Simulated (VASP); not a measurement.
# Au (Fm-3m) in VASP: a series of runs

Au is run at these levels: PBE; tasks: single point.

Everything below comes from runs of VASP 6.6.1. Logs are shortened: lines on timing, memory, paths and dates and some standing lists are left out, and cuts for length are marked.

### Step 1. The cell of the first run

The structure is cubic, space group Fm-3m (No. 225). Conventional cell: a = 4.166 Å, b = 4.166 Å, c = 4.166 Å, α = 90.00°, β = 90.00°, γ = 90.00°. Within 3.9 Å of Au (site symmetry m-3m) lie 12 Au at 2.95 Å.

### Step 2. Single point, PBE

INCAR

```
  PREC = Accurate
  ENCUT = 500
  EDIFF = 1E-6
  ISMEAR = 0
  SIGMA = 0.1
  LREAL = False
  LASPH = True
  NELM = 120
  ALGO = Normal
  ISIF = 2
  LWAVE = False
  LCHARG = False
  GGA = PE
  NBANDS = 12
  GGA_COMPAT = False
```

KPOINTS

```
Automatic mesh
0
Gamma
  8 8 8
```

POSCAR

```
Au
1.0
    0.0000000000      2.0828567328      2.0828567328
    2.0828567328      0.0000000000      2.0828567328
    2.0828567328      2.0828567328      0.0000000000
Au
1
Direct
    0.0000000000      0.0000000000      0.0000000000
```

Potentials or basis: VASP PAW PBE potentials, release 64 (Au).

Command:

```
$ cat potpaw_PBE.64/Au/POTCAR > POTCAR
$ mpirun -np 1 vasp_std > vasp.out
```

OUTCAR:

```text
PREC = Accurate
   ENCUT = 500
   EDIFF = 1E-6
   ISMEAR = 0
   LREAL = False
   LASPH = True
   NELM = 120
   ISIF = 2
   GGA = PE

 ion  position               nearest neighbor table
   1  0.000  0.000  0.000-

  LATTYP: Found a face centered cubic cell.
 ALAT       =     4.1657134656

  Lattice vectors:

 A1 = (   0.0000000000,   2.0828567328,   2.0828567328)
 A2 = (   2.0828567328,   0.0000000000,   2.0828567328)
 A3 = (   2.0828567328,   2.0828567328,   0.0000000000)

Analysis of symmetry for initial positions (statically):
=====================================================================
 Subroutine PRICEL returns:
 Original cell was already a primitive cell.

 Routine SETGRP: Setting up the symmetry group for a
 face centered cubic supercell.

 Subroutine GETGRP returns: Found 48 space group operations
 (whereof 48 operations were pure point group operations)
 out of a pool of 48 trial point group operations.

The static configuration has the point symmetry O_h .

Analysis of symmetry for dynamics (positions and initial velocities):
=====================================================================
 Subroutine PRICEL returns:
 Original cell was already a primitive cell.

 Routine SETGRP: Setting up the symmetry group for a
 face centered cubic supercell.

 Subroutine GETGRP returns: Found 48 space group operations
 (whereof 48 operations were pure point group operations)
 out of a pool of 48 trial point group operations.

The dynamic configuration has the point symmetry O_h .

 Subroutine INISYM returns: Found 48 space group operations
 (whereof 48 operations are pure point group operations),
 and found     1 'primitive' translations

----------------------------------------------------------------------------------------

                                     Primitive cell

  volume of cell :      18.0721

  direct lattice vectors                    reciprocal lattice vectors
     0.000000000  2.082856733  2.082856733    -0.240054917  0.240054917  0.240054917
     2.082856733  0.000000000  2.082856733     0.240054917 -0.240054917  0.240054917
     2.082856733  2.082856733  0.000000000     0.240054917  0.240054917 -0.240054917

  length of vectors
     2.945604240  2.945604240  2.945604240     0.415787313  0.415787313  0.415787313

  position of ions in fractional coordinates (direct lattice)
     0.000000000  0.000000000  0.000000000

  ion indices of the primitive-cell ions
   primitive index   ion index
                 1           1

[... 76 lines left out ...]
   NFREE  =      0    steps in history (QN), initial steepest desc. (CG)
   ISIF   =      2    stress and relaxation
   ISYM   =      2    0-nonsym 1-usesym 2-fastsym
   POTIM  = 0.5000    time-step for ionic-motion
   TEBEG  =    0.0;   TEEND  =   0.0 temperature during run
   PSTRESS=    0.0 pullay stress
   NELECT =      11.0000    total number of electrons
   NUPDOWN=      -1.0000    fix difference up-down
   EMIN   =  10.00;   EMAX   =-10.00  energy-range for DOS
   EFERMI =   0.00;   METHOD = LEGACY
   ISMEAR =     0;   SIGMA  =   0.10  broadening in eV -4-tet -1-fermi 0-gaus
   EFERMI_NEDOS =   21; number of points for ismear=-14 and -15
   IALGO  =     38    algorithm
   IMIX   =      4    mixing-type and parameters
     AMIX     =   0.40;   BMIX     =  1.00
     AMIX_MAG =   1.60;   BMIX_MAG =  1.00
  volume/ion in A,a.u.               =      18.07       121.96
  Fermi-wavevector in a.u.,A,eV,Ry     =   1.387404  2.621814 26.189723  1.924890
  Thomas-Fermi vector in A             =   2.511628
   LORBIT       =      0    0 simple, 1 ext, 2 COOP (PROOUT), +10 PAW based schemes
   GGA     = PE    functional components
   LHFCALC =     F    Hartree Fock is set to
   AEXX    =    0.0000 exact exchange contribution
   IVDW    =     0    specifies the selected vdW correction
   LEPSILON=     F    determine dielectric tensor
   LRPA    =     F    only Hartree local field effects (RPA)
 non-spin polarized calculation
 Gauss-broadening in eV      SIGMA  =   0.10
  energy-cutoff  :      500.00
  volume of cell :       18.07
 maximum number of plane-waves:       471
 NGX is ok and might be reduce to    24

 number of electron      11.0000001 magnetization

 Free energy of the ion-electron system (eV)
  ---------------------------------------------------
  ext. energy  EPLUGINS =         0.00000000
  ---------------------------------------------------
  free energy    TOTEN  =        -3.18813257 eV

  energy without entropy =       -3.18504005  energy(sigma->0) =       -3.18658631

 E-fermi :   8.4255     XC(G=0): -12.3660

 val. band max:        8.3512094707   @ k =   0.5000   0.2500   0.1250
 cond. band min:       8.6294605379   @ k =   0.5000   0.3750   0.1250
 fundamental gap:      0.2782510672
 Fermi energy:         8.4255048799

 k-point     1 :       0.0000    0.0000    0.0000
  band No.  band energies     occupation
      1      -0.7237      2.00000
      2       4.1428      2.00000
      3       4.1428      2.00000
      4       4.1428      2.00000
      5       5.5087      2.00000
      6       5.5087      2.00000
      7      23.1127      0.00000
      8      26.7740      0.00000
      9      26.7740      0.00000
     10      26.7740      0.00000
     11      31.4943      0.00000
     12      35.5239      0.00000
[... 331 lines left out ...]
 k-point    24 :      -0.3750    0.2500    0.1250
  band No.  band energies     occupation
      1       2.6825      2.00000
      2       3.5519      2.00000
      3       4.5722      2.00000
      4       4.9043      2.00000
      5       6.4696      2.00000
      6      11.1330      0.00000
      7      11.3398      0.00000
      8      20.2527      0.00000
      9      21.3098      0.00000
     10      25.8925      0.00000
     11      31.7677      0.00000
     12      34.8104      0.00000

 [... further k-points ...]
[... 5 lines left out ...]
  --------------------------------------------------------------------------------------
  -------------------------------------------------------------------------------------
  Total       -0.0316047     -0.0316047     -0.0316047      0.0000000      0.0000000      0.0000000
  in kB       -2.8019061     -2.8019061     -2.8019061      0.0000000      0.0000000      0.0000000
  external PRESSURE =      -2.8019061 kB  Pullay stress =       0.0000000 kB

 VOLUME and BASIS-vectors are now :
 -----------------------------------------------------------------------------
  energy-cutoff  :      500.00
  volume of cell :       18.07
      direct lattice vectors                 reciprocal lattice vectors
     0.000000000  2.082856733  2.082856733    -0.240054917  0.240054917  0.240054917
     2.082856733  0.000000000  2.082856733     0.240054917 -0.240054917  0.240054917
     2.082856733  2.082856733  0.000000000     0.240054917  0.240054917 -0.240054917

 POSITION                                       TOTAL-FORCE (eV/Angst)
 -----------------------------------------------------------------------------------
      0.00000      0.00000      0.00000         0.000000      0.000000      0.000000
 -----------------------------------------------------------------------------------
    total drift:                               -0.000000      0.000000     -0.000000

  FREE ENERGIE OF THE ION-ELECTRON SYSTEM (eV)
  ---------------------------------------------------
  free  energy   TOTEN  =        -3.1881325707 eV

  energy  without entropy=       -3.1850400542  energy(sigma->0) =       -3.18658631
```

stdout:

```text
POSCAR found type information on POSCAR Au
 POSCAR found :  1 types and       1 ions
 scaLAPACK will be used
 LDA part: xc-table for (Slater+PW92), standard interpolation
 POSCAR, INCAR and KPOINTS ok, starting setup
 FFT: planning ... GRIDC
 FFT: planning ... GRID_SOFT
 FFT: planning ... GRID
 WAVECAR not read
 entering main loop
```

Wall time 3.8 s (1 thread of Intel Xeon 8481C, shared host); peak memory 0.14 GiB.

What came out:

- Free energy: -3.1881 eV
- Pressure: -0.3 GPa
- Band gap on the k mesh: zero (an odd number of electrons rules out a gap without spin polarisation)

Caveat: spin-orbit coupling is left out, which moves the levels of the heavy elements.

### Step 3. Single point, PBE

This run uses another cell than the first one, of 17.97 Å³/atom.

INCAR

```
ALGO = Normal
EDIFF = 1E-6
ENCUT = 500
GGA = PE
GGA_COMPAT = False
ISIF = 2
ISMEAR = 0
LASPH = True
LCHARG = False
LREAL = False
LWAVE = False
NBANDS = 12
NELM = 120
PREC = Accurate
SIGMA = 0.1
```

KPOINTS

```
k-points
0
Gamma
  18 18 18
```

POSCAR

```
Au
1.0
    0.0000000000      2.0790676196      2.0790676196
    2.0790676196      0.0000000000      2.0790676196
    2.0790676196      2.0790676196      0.0000000000
Au
1
Direct
    0.0000000000      0.0000000000      0.0000000000
```

Potentials or basis: VASP PAW PBE potentials, release 64 (Au).

Command:

```
$ cat potpaw_PBE.64/Au/POTCAR > POTCAR
$ mpirun -np 1 vasp_std > vasp.out
```

OUTCAR:

```text
EDIFF = 1E-6
   ENCUT = 500
   GGA = PE
   ISIF = 2
   ISMEAR = 0
   LASPH = True
   LREAL = False
   NELM = 120
   PREC = Accurate

 ion  position               nearest neighbor table
   1  0.000  0.000  0.000-

  LATTYP: Found a face centered cubic cell.
 ALAT       =     4.1581352392

  Lattice vectors:

 A1 = (   0.0000000000,   2.0790676196,   2.0790676196)
 A2 = (   2.0790676196,   0.0000000000,   2.0790676196)
 A3 = (   2.0790676196,   2.0790676196,   0.0000000000)

Analysis of symmetry for initial positions (statically):
=====================================================================
 Subroutine PRICEL returns:
 Original cell was already a primitive cell.

 Routine SETGRP: Setting up the symmetry group for a
 face centered cubic supercell.

 Subroutine GETGRP returns: Found 48 space group operations
 (whereof 48 operations were pure point group operations)
 out of a pool of 48 trial point group operations.

The static configuration has the point symmetry O_h .

Analysis of symmetry for dynamics (positions and initial velocities):
=====================================================================
 Subroutine PRICEL returns:
 Original cell was already a primitive cell.

 Routine SETGRP: Setting up the symmetry group for a
 face centered cubic supercell.

 Subroutine GETGRP returns: Found 48 space group operations
 (whereof 48 operations were pure point group operations)
 out of a pool of 48 trial point group operations.

The dynamic configuration has the point symmetry O_h .

 Subroutine INISYM returns: Found 48 space group operations
 (whereof 48 operations are pure point group operations),
 and found     1 'primitive' translations

----------------------------------------------------------------------------------------

                                     Primitive cell

  volume of cell :      17.9736

[... 108 lines left out ...]
  Fermi-wavevector in a.u.,A,eV,Ry     =   1.389933  2.626592 26.285272  1.931913
  Thomas-Fermi vector in A             =   2.513916
   LORBIT       =      0    0 simple, 1 ext, 2 COOP (PROOUT), +10 PAW based schemes
   GGA     = PE    functional components
   LHFCALC =     F    Hartree Fock is set to
   AEXX    =    0.0000 exact exchange contribution
   IVDW    =     0    specifies the selected vdW correction
   LEPSILON=     F    determine dielectric tensor
   LRPA    =     F    only Hartree local field effects (RPA)
 non-spin polarized calculation
 Gauss-broadening in eV      SIGMA  =   0.10
  energy-cutoff  :      500.00
  volume of cell :       17.97
 maximum number of plane-waves:       471
 NGX is ok and might be reduce to    24

 number of electron      11.0000001 magnetization

 Free energy of the ion-electron system (eV)
  ---------------------------------------------------
  ext. energy  EPLUGINS =         0.00000000
  ---------------------------------------------------
  free energy    TOTEN  =        -3.22239214 eV

  energy without entropy =       -3.22112581  energy(sigma->0) =       -3.22175898

 E-fermi :   8.5635     XC(G=0): -12.3997

 val. band max:        8.5481958840   @ k =   0.5000   0.2778   0.1111
 cond. band min:       8.5925285747   @ k =   0.5000   0.1667   0.0556
 fundamental gap:      0.0443326907
 Fermi energy:         8.5635275678

 k-point     1 :       0.0000    0.0000    0.0000
  band No.  band energies     occupation
      1      -0.6939      2.00000
      2       4.1955      2.00000
      3       4.1955      2.00000
      4       4.1955      2.00000
      5       5.5736      2.00000
      6       5.5736      2.00000
      7      23.1931      0.00000
      8      26.8859      0.00000
      9      26.8859      0.00000
     10      26.8859      0.00000
     11      31.6244      0.00000
     12      35.7037      0.00000
[... 331 lines left out ...]
 k-point    24 :      -0.2222    0.0556    0.0000
  band No.  band energies     occupation
      1       1.0268      2.00000
      2       3.9663      2.00000
      3       4.4782      2.00000
      4       4.5104      2.00000
      5       5.4944      2.00000
      6       5.9324      2.00000
      7      19.8447      0.00000
      8      24.1028      0.00000
      9      26.6291      0.00000
     10      29.0666      0.00000
     11      29.3838      0.00000
     12      30.9383      0.00000

 [... further k-points ...]
[... 5 lines left out ...]
  --------------------------------------------------------------------------------------
  -------------------------------------------------------------------------------------
  Total       -0.0284184     -0.0284184     -0.0284184      0.0000000      0.0000000      0.0000000
  in kB       -2.5332278     -2.5332278     -2.5332278      0.0000000      0.0000000      0.0000000
  external PRESSURE =      -2.5332278 kB  Pullay stress =       0.0000000 kB

 VOLUME and BASIS-vectors are now :
 -----------------------------------------------------------------------------
  energy-cutoff  :      500.00
  volume of cell :       17.97
      direct lattice vectors                 reciprocal lattice vectors
     0.000000000  2.079067620  2.079067620    -0.240492418  0.240492418  0.240492418
     2.079067620  0.000000000  2.079067620     0.240492418 -0.240492418  0.240492418
     2.079067620  2.079067620  0.000000000     0.240492418  0.240492418 -0.240492418

 POSITION                                       TOTAL-FORCE (eV/Angst)
 -----------------------------------------------------------------------------------
      0.00000      0.00000      0.00000         0.000000      0.000000      0.000000
 -----------------------------------------------------------------------------------
    total drift:                               -0.000000      0.000000     -0.000000

  FREE ENERGIE OF THE ION-ELECTRON SYSTEM (eV)
  ---------------------------------------------------
  free  energy   TOTEN  =        -3.2223921421 eV

  energy  without entropy=       -3.2211258082  energy(sigma->0) =       -3.22175898
```

OSZICAR:

```text
N       E                     dE             d eps       ncg     rms          rms(c)
DAV:   1     0.468532980528E+02    0.46853E+02   -0.54176E+03  4992   0.782E+02
DAV:   2    -0.285005279930E+01   -0.49703E+02   -0.46818E+02  5476   0.179E+02
DAV:   3    -0.348173681583E+01   -0.63168E+00   -0.63045E+00  5672   0.196E+01
DAV:   4    -0.348396466925E+01   -0.22279E-02   -0.22278E-02  5580   0.134E+00
DAV:   5    -0.348398214286E+01   -0.17474E-04   -0.17473E-04  5748   0.114E-01    0.796E+00
DAV:   6    -0.323972600822E+01    0.24426E+00   -0.69201E-01  5072   0.664E+00    0.519E+00
DAV:   7    -0.322422140821E+01    0.15505E-01   -0.53817E-02  5600   0.188E+00    0.262E+00
DAV:   8    -0.322239809316E+01    0.18233E-02   -0.10914E-03  5168   0.273E-01    0.234E-01
DAV:   9    -0.322238621502E+01    0.11878E-04   -0.76493E-06  5696   0.230E-02    0.219E-02
DAV:  10    -0.322239221872E+01   -0.60037E-05   -0.32859E-06  5524   0.177E-02    0.238E-03
DAV:  11    -0.322239214208E+01    0.76635E-07   -0.71536E-08  2944   0.207E-03
   1 F= -.32223921E+01 E0= -.32217590E+01  d E =-.126633E-02
```

stdout:

```text
POSCAR found type information on POSCAR Au
 POSCAR found :  1 types and       1 ions
 scaLAPACK will be used
 LDA part: xc-table for (Slater+PW92), standard interpolation
 POSCAR, INCAR and KPOINTS ok, starting setup
 FFT: planning ... GRIDC
 FFT: planning ... GRID_SOFT
 FFT: planning ... GRID
 WAVECAR not read
 entering main loop
```

Wall time 18 s (1 thread of Intel Xeon 8481C, shared host); peak memory 0.17 GiB.

What came out:

- Free energy: -3.2224 eV
- Pressure: -0.3 GPa
- Band gap on the k mesh: zero (an odd number of electrons rules out a gap without spin polarisation)

Levels at points of the mesh, in eV from the Fermi level:
| k point | band 3 | band 4 | band 5 | band 6 | band 7 | band 8 | band 9 | band 10 |
| --- | --- | --- | --- | --- | --- | --- | --- | --- |
| (0.00, 0.00, 0.00) | -4.37 | -4.37 | -2.99 | -2.99 | 14.63 | 18.32 | 18.32 | 18.32 |
| (0.50, 0.00, 0.00) | -4.40 | -1.90 | -1.90 | -0.66 | 2.84 | 14.07 | 16.78 | 16.78 |
| (0.50, 0.50, 0.00) | -1.94 | -1.60 | -1.60 | 1.22 | 5.40 | 9.90 | 9.90 | 16.69 |

Caveat: spin-orbit coupling is left out, which moves the levels of the heavy elements.

The gap in the log of VASP goes by the Fermi energy; the results here count the filled bands.